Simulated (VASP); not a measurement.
# TiGePd in VASP: single point with r2SCAN

Aim: the single point of TiGePd with r2SCAN.

Program: VASP 6.6.1. These are calculated values, not measurements. Logs are shortened: lines on timing, memory, paths and dates and some standing lists are left out, and cuts for length are marked.

## 1. The cell of the first run

The cell holds a slab with vacuum, 9 atoms: a = 6.645 Å, b = 3.522 Å, c = 16.804 Å, α = 90.00°, β = 90.00°, γ = 93.49°.

## 2. Single point, r2SCAN

POSCAR

```
TiGePd
1.0
   -6.6451000000      0.0000000000      0.0000000000
    0.2141130000      3.5154660000      0.0000000000
    0.0000000000      0.0000000000    -16.8043580000
Pd Ti Ge
3 3 3
Direct
    0.1094930000      0.4472810000      0.7626370000
    0.4959710000      0.4724190000      0.8488040000
    0.5092980000      0.4522300000      0.6722330000
    0.7823360000      0.9453220000      0.7652810000
    0.6491310000      0.9811890000      0.9582680000
    0.1513990000      0.9873770000      0.8976290000
    0.8698580000      0.4828450000      0.8738640000
    0.3522980000      0.5026650000      0.9891470000
    0.3712310000      0.9505730000      0.7591140000
```

INCAR.step1

```
  PREC = Accurate
  ENCUT = 450
  ISMEAR = -1
  SIGMA = 0.1
  LREAL = False
  LASPH = True
  NELM = 120
  NBANDS = 64
  GGA = PE
  ALGO = Normal
  EDIFF = 1E-5
  LWAVE = True
  LCHARG = False
  GGA_COMPAT = False
  NELMDL = -8
```

INCAR.step2

```
  PREC = Accurate
  ENCUT = 450
  EDIFF = 1E-6
  ISMEAR = -1
  SIGMA = 0.1
  LREAL = False
  LASPH = True
  NELM = 120
  ALGO = Normal
  ISIF = 2
  LWAVE = False
  LCHARG = False
  METAGGA = R2SCAN
  LMIXTAU = True
  NBANDS = 64
  ISTART = 1
  GGA_COMPAT = False
```

KPOINTS

```
regular mesh
0
Gamma
  3 5 1
```

Potentials or basis: VASP PAW PBE potentials, release 64 (Pd, Ti_sv, Ge_d).

On the command line:

```bash
cat potpaw_PBE.64/Pd/POTCAR potpaw_PBE.64/Ti_sv/POTCAR potpaw_PBE.64/Ge_d/POTCAR > POTCAR
cp INCAR.step1 INCAR
mpirun -np 1 vasp_std > vasp.out
cp INCAR.step2 INCAR
mpirun -np 1 vasp_std > vasp.out
```

OUTCAR:

```text
PREC = Accurate
   ENCUT = 450
   EDIFF = 1E-6
   ISMEAR = -1
   LREAL = False
   LASPH = True
   NELM = 120
   ISIF = 2
   METAGGA = R2SCAN
   ISTART = 1

 ion  position               nearest neighbor table
   1  0.109  0.447  0.763-   9 2.41   7 2.46   9 2.54   4 2.72   6 2.81   4 2.88   2 2.94   6 2.96
                             3 3.06
   2  0.496  0.472  0.849-   9 2.44   9 2.48   7 2.52   8 2.55   5 2.72   5 2.76   4 2.82   6 2.89
                             1 2.94   3 2.97   4 3.08   6 3.12
   3  0.509  0.452  0.672-   9 2.43   9 2.50   4 2.89   2 2.97   4 3.05   1 3.06
   4  0.782  0.945  0.765-   7 2.54   7 2.67   1 2.72   9 2.73   2 2.82   1 2.88   3 2.89   3 3.05
                             2 3.08
   5  0.649  0.981  0.958-   8 2.57   7 2.64   2 2.72   7 2.75   2 2.76   8 2.82
   6  0.151  0.987  0.898-   7 2.53   7 2.66   8 2.67   8 2.71   9 2.76   1 2.81   2 2.89   1 2.96
                             2 3.12
   7  0.870  0.483  0.874-   1 2.46   2 2.52   6 2.53   4 2.54   5 2.64   6 2.66   4 2.67   5 2.75

   8  0.352  0.503  0.989-   2 2.55   5 2.57   6 2.67   6 2.71   5 2.82
   9  0.371  0.951  0.759-   1 2.41   3 2.43   2 2.44   2 2.48   3 2.50   1 2.54   4 2.73   6 2.76

  Warning from LATTYP: Monoclinic adjustment (A1->A3, A2->A1, A3->A2)!
  LATTYP: Found a simple monoclinic cell.
 ALAT       =     3.5219803483
 B/A-ratio  =     4.7712810232
 C/A-ratio  =     1.8867510159
 COS(beta)  =    -0.0607933545

  Lattice vectors:

 A1 = (   0.2141130000,   3.5154660000,   0.0000000000)
 A2 = (   0.0000000000,   0.0000000000, -16.8043580000)
 A3 = (  -6.6451000000,   0.0000000000,   0.0000000000)

Analysis of symmetry for initial positions (statically):
=====================================================================
 Subroutine PRICEL returns:
 Original cell was already a primitive cell.

 Routine SETGRP: Setting up the symmetry group for a
 simple monoclinic supercell.

 Subroutine GETGRP returns: Found  1 space group operations
 (whereof  1 operations were pure point group operations)
 out of a pool of  4 trial point group operations.

The static configuration has the point symmetry C_1 .

Analysis of symmetry for dynamics (positions and initial velocities):
=====================================================================
 Subroutine PRICEL returns:
 Original cell was already a primitive cell.

 Routine SETGRP: Setting up the symmetry group for a
 simple monoclinic supercell.

 Subroutine GETGRP returns: Found  1 space group operations
 (whereof  1 operations were pure point group operations)
 out of a pool of  4 trial point group operations.

The dynamic configuration has the point symmetry C_1 .

 Subroutine INISYM returns: Found  1 space group operations
 (whereof  1 operations are pure point group operations),
 and found     1 'primitive' translations

----------------------------------------------------------------------------------------

                                     Primitive cell

  volume of cell :     392.5603

  direct lattice vectors                    reciprocal lattice vectors
    -6.645100000  0.000000000  0.000000000    -0.150486825  0.009165552  0.000000000
     0.214113000  3.515466000  0.000000000     0.000000000  0.284457310  0.000000000
     0.000000000  0.000000000-16.804358000     0.000000000  0.000000000 -0.059508373

  length of vectors
     6.645100000  3.521980348 16.804358000     0.150765685  0.284457310  0.059508373

  position of ions in fractional coordinates (direct lattice)
     0.109493000  0.447281000  0.762637000
     0.495971000  0.472419000  0.848804000
     0.509298000  0.452230000  0.672233000
     0.782336000  0.945322000  0.765281000
     0.649131000  0.981189000  0.958268000
     0.151399000  0.987377000  0.897629000
     0.869858000  0.482845000  0.873864000
     0.352298000  0.502665000  0.989147000
     0.371231000  0.950573000  0.759114000

  ion indices of the primitive-cell ions
   primitive index   ion index
                 1           1
                 2           2
                 3           3
                 4           4
                 5           5
                 6           6
                 7           7
                 8           8
                 9           9

----------------------------------------------------------------------------------------

 KPOINTS: regular mesh

Automatic generation of k-mesh.
 Grid dimensions read from file:
 generate k-points for:    3    5    1

 Generating k-lattice:

  Cartesian coordinates                     Fractional coordinates (reciprocal lattice)
    -0.050162275  0.003055184  0.000000000     0.333333333  0.000000000  0.000000000
     0.000000000  0.056891462  0.000000000     0.000000000  0.200000000  0.000000000
     0.000000000  0.000000000 -0.059508373     0.000000000  0.000000000  1.000000000

  Length of vectors
     0.050255228  0.056891462  0.059508373

  Shift w.r.t. Gamma in fractional coordinates (k-lattice)
     0.000000000  0.000000000  0.000000000

 Subroutine IBZKPT returns following result:
 ===========================================

 Found      8 irreducible k-points:

 Following reciprocal coordinates:
            Coordinates               Weight
  0.000000  0.000000  0.000000      1.000000
  0.333333  0.000000  0.000000      2.000000
  0.000000  0.200000  0.000000      2.000000
  0.333333  0.200000  0.000000      2.000000
 -0.333333  0.200000  0.000000      2.000000
  0.000000  0.400000  0.000000      2.000000
  0.333333  0.400000  0.000000      2.000000
 -0.333333  0.400000  0.000000      2.000000
   k-points           NKPTS =      8   k-points in BZ     NKDIM =      8   number of bands    NBANDS=     64
   number of dos      NEDOS =    301   number of ions     NIONS =      9
   total plane-waves  NPLWV = 138240
   dimension x,y,z NGX =    48 NGY =   24 NGZ =  120
   dimension x,y,z NGXF=    96 NGYF=   48 NGZF=  240
   ions per type =               3   3   3
   NGX,Y,Z   is equivalent  to a cutoff of  12.01, 11.33, 11.87 a.u.
   NGXF,Y,Z  is equivalent  to a cutoff of  24.02, 22.66, 23.74 a.u.
 SYSTEM =  unknown system
   PREC   = accura    normal or accurate (medium, high low for compatibility)
   ISTART =      1    job   : 0-new  1-cont  2-samecut
   ICHARG =      0    charge: 1-file 2-atom 10-const
   ISPIN  =      1    spin polarized calculation?
   LNONCOLLINEAR =      F non collinear calculations
   LSORBIT =      F    spin-orbit coupling
   LASPH  =      T    aspherical Exc in radial PAW
   ENCUT  =  450.0 eV  33.07 Ry    5.75 a.u.  11.49  6.09 29.07*2*pi/ulx,y,z
   NELM   =    120;   NELMIN=  2; NELMDL=  0     # of ELM steps
   EDIFF  = 0.1E-05   stopping-criterion for ELM
   LREAL  =      F    real-space projection
   EDIFFG = 0.1E-04   stopping-criterion for IOM
   NSW    =      0    number of steps for IOM
   IBRION =     -1    ionic relax: 0-MD 1-quasi-New 2-CG
   NFREE  =      0    steps in history (QN), initial steepest desc. (CG)
   ISIF   =      2    stress and relaxation
   ISYM   =      2    0-nonsym 1-usesym 2-fastsym
   POTIM  = 0.5000    time-step for ionic-motion
   TEBEG  =    0.0;   TEEND  =   0.0 temperature during run
   PSTRESS=    0.0 pullay stress
   NELECT =     108.0000    total number of electrons
   NUPDOWN=      -1.0000    fix difference up-down
   EMIN   =  10.00;   EMAX   =-10.00  energy-range for DOS
   EFERMI =   0.00;   METHOD = LEGACY
   ISMEAR =    -1;   SIGMA  =   0.10  broadening in eV -4-tet -1-fermi 0-gaus
   EFERMI_NEDOS =   21; number of points for ismear=-14 and -15
   IALGO  =     38    algorithm
   IMIX   =      4    mixing-type and parameters
     AMIX     =   0.40;   BMIX     =  1.00
     AMIX_MAG =   1.60;   BMIX_MAG =  1.00
  volume/ion in A,a.u.               =      43.62       294.35
  Fermi-wavevector in a.u.,A,eV,Ry     =   1.064749  2.012084 15.424799  1.133691
  Thomas-Fermi vector in A             =   2.200278
   LORBIT       =      0    0 simple, 1 ext, 2 COOP (PROOUT), +10 PAW based schemes
   METAGGA = R2SCAN    functional components
   LHFCALC =     F    Hartree Fock is set to
   AEXX    =    0.0000 exact exchange contribution
   IVDW    =     0    specifies the selected vdW correction
   LEPSILON=     F    determine dielectric tensor
   LRPA    =     F    only Hartree local field effects (RPA)
 non-spin polarized calculation
  energy-cutoff  :      450.00
  volume of cell :      392.56
 maximum number of plane-waves:      8541
 NGX is ok and might be reduce to    48
   NGX = 23   NGY = 13   NGZ = 59

 number of electron     107.9999972 magnetization

 Free energy of the ion-electron system (eV)
  ---------------------------------------------------
  ext. energy  EPLUGINS =         0.00000000
  ---------------------------------------------------
  free energy    TOTEN  =      -149.33985809 eV

  energy without entropy =     -149.06541205  energy(sigma->0) =     -149.20263507

 E-fermi :   0.6990     XC(G=0):  -5.8360

 val. band max:        0.6464719629   @ k =  -0.3333   0.2000   0.0000
 cond. band min:       0.7162532456   @ k =   0.3333   0.0000   0.0000
 fundamental gap:      0.0697812827
 Fermi energy:         0.6989500628

 k-point     1 :       0.0000    0.0000    0.0000
  band No.  band energies     occupation
      1     -59.3721      2.00000
      2     -59.2693      2.00000
      3     -59.0559      2.00000
      4     -34.6986      2.00000
      5     -34.6350      2.00000
      6     -34.5515      2.00000
[... 56 lines left out ...]
     63       1.9983      0.00000
     64       2.4508      0.00000

 k-point     2 :       0.3333    0.0000    0.0000
  band No.  band energies     occupation
      1     -59.3721      2.00000
      2     -59.2692      2.00000
      3     -59.0559      2.00000
      4     -34.6989      2.00000
      5     -34.6346      2.00000
      6     -34.5514      2.00000
[... 391 lines left out ...]
     63       2.3693      0.00000
     64       2.6409      0.00000

 k-point     8 :      -0.3333    0.4000    0.0000
  band No.  band energies     occupation
      1     -59.3688      2.00000
      2     -59.2659      2.00000
      3     -59.0525      2.00000
      4     -34.6942      2.00000
      5     -34.6300      2.00000
      6     -34.5770      2.00000
[... 56 lines left out ...]
     63       2.4435      0.00000
     64       2.6199      0.00000

------------------------ aborting loop because EDIFF is reached ----------------------------------------

  FORCE on cell =-STRESS in cart. coord.  units (eV):
  Direction    XX          YY          ZZ          XY          YZ          ZX
  --------------------------------------------------------------------------------------
  -------------------------------------------------------------------------------------
  Total       -2.2957297     -1.7392256      1.4921884     -3.3447420      1.7607274      0.2159900
  in kB       -9.3696849     -7.0983948      6.0901487    -13.6510751      7.1861513      0.8815315
  external PRESSURE =      -3.4593103 kB  Pullay stress =       0.0000000 kB

 VOLUME and BASIS-vectors are now :
 -----------------------------------------------------------------------------
  energy-cutoff  :      450.00
  volume of cell :      392.56
      direct lattice vectors                 reciprocal lattice vectors
    -6.645100000  0.000000000  0.000000000    -0.150486825  0.009165552  0.000000000
     0.214113000  3.515466000  0.000000000     0.000000000  0.284457310  0.000000000
     0.000000000  0.000000000-16.804358000     0.000000000  0.000000000 -0.059508373

 POSITION                                       TOTAL-FORCE (eV/Angst)
 -----------------------------------------------------------------------------------
     -0.63182      1.57240    -12.81563         0.659227     -0.426312      0.248052
     -3.19463      1.66077    -14.26361        -0.363027     -0.077606     -0.557439
     -3.28751      1.58980    -11.29644        -0.486249      0.174948     -0.566363
     -4.99630      3.32325    -12.86006         0.349776      0.401163      0.719001
     -4.10346      3.44934    -16.10308         0.561689      0.167030      0.339594
     -0.79465      3.47109    -15.08408        -1.046114      0.140475     -0.374879
     -5.67691      1.69743    -14.68472         0.711070     -0.528847     -1.240535
     -2.23343      1.76710    -16.62198        -0.326181     -0.336964      0.087436
     -2.26334      3.34171    -12.75642        -0.060192      0.486114      1.345132
 -----------------------------------------------------------------------------------
    total drift:                                0.009314     -0.012544      0.008847

  FREE ENERGIE OF THE ION-ELECTRON SYSTEM (eV)
  ---------------------------------------------------
  free  energy   TOTEN  =      -149.3398580857 eV

  energy  without entropy=     -149.0654120523  energy(sigma->0) =     -149.20263507
```

Wall time 20 min (1 thread of Oxide Virtual Turin-like, shared host); peak memory 0.43 GiB.

Results:

```
Free energy            : -149.3399 eV
Largest force          : 1.525 eV/Å
Band gap on the k mesh : zero (bands 54 and 55 overlap by 0.08 eV)
```

Forces in eV/Å, atoms in the order of the input:
```
Pd   0.659 -0.426  0.248
Pd  -0.363 -0.078 -0.557
Pd  -0.486  0.175 -0.566
Ti   0.350  0.401  0.719
Ti   0.562  0.167  0.340
Ti  -1.046  0.140 -0.375
Ge   0.711 -0.529 -1.241
Ge  -0.326 -0.337  0.087
Ge  -0.060  0.486  1.345
```

Levels at points of the mesh, in eV from the Fermi level:
| k point | band 50 | band 51 | band 52 | band 53 | band 54 | band 55 | band 56 | band 57 | band 58 | band 59 |
| --- | --- | --- | --- | --- | --- | --- | --- | --- | --- | --- |
| (0.00, 0.00, 0.00) | -0.87 | -0.75 | -0.53 | -0.29 | -0.13 | 0.16 | 0.26 | 0.42 | 0.52 | 0.79 |

Caveat: there is no dipole correction, which matters where the two faces differ; the PAW data sets were made with another functional, which shifts forces and pressure a little.

The gap in the log of VASP goes by the Fermi energy; the results here count the filled bands.